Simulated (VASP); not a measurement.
Runs of VASP 6.6.1 on GaSb. The structure is that of space group F-43m (No. 216), or close to it. The cells are those of the table. 

```tsv
task	cell	k mesh	smearing	gap on the mesh (eV)	pressure (GPa)	relaxed volume (Å³/atom)
single point	a = 4.311 Å, angles 60.0°, 2 atoms	6 × 6 × 6	gaussian 0.1 eV	(b)	3.0	-
relaxation of cell and atoms	relaxed from a = 4.394 Å, angles 60.0°, 2 atoms	12 × 12 × 12	gaussian 0.1 eV	none	0.0	(a)
single point	a = 4.394 Å, angles 60.0°, 2 atoms	12 × 12 × 12	gaussian 0.1 eV	none	0.1	-
relaxation of cell and atoms	relaxed from a = 4.311 Å, angles 60.0°, 2 atoms	10 × 10 × 10	gaussian 0.01 eV	none	0.0	30.02
```

Alike in all rows: level PBE; potentials or basis VASP PAW PBE potentials, release 64 (Ga_d, Sb); no spin polarisation.

Estimate the missing entries.

(a) 30.04; (b) 0.11.

Caveats: semilocal functionals underestimate gaps, and a narrow one can read as zero; spin-orbit coupling is left out, which moves the levels of the heavy elements; the cell stands under pressure (at least some runs).

A k mesh can miss the band edges, and the runs leave out spin-orbit coupling on Ga, Sb.

A gap of «none» marks levels without a gap at the run's occupations.

Wall times with 2 atoms in the input: PBE single point (2 runs), 11 to 27 s each; PBE cell relaxation (2 runs), 52 to 71 s each. They ran on one MPI rank of Intel Xeon 8481C. Launch command: `mpirun -np 1 vasp_std > vasp.out`. The times give a sense of scale, and aren't a controlled comparison. The hosts were shared, so the times are rough.
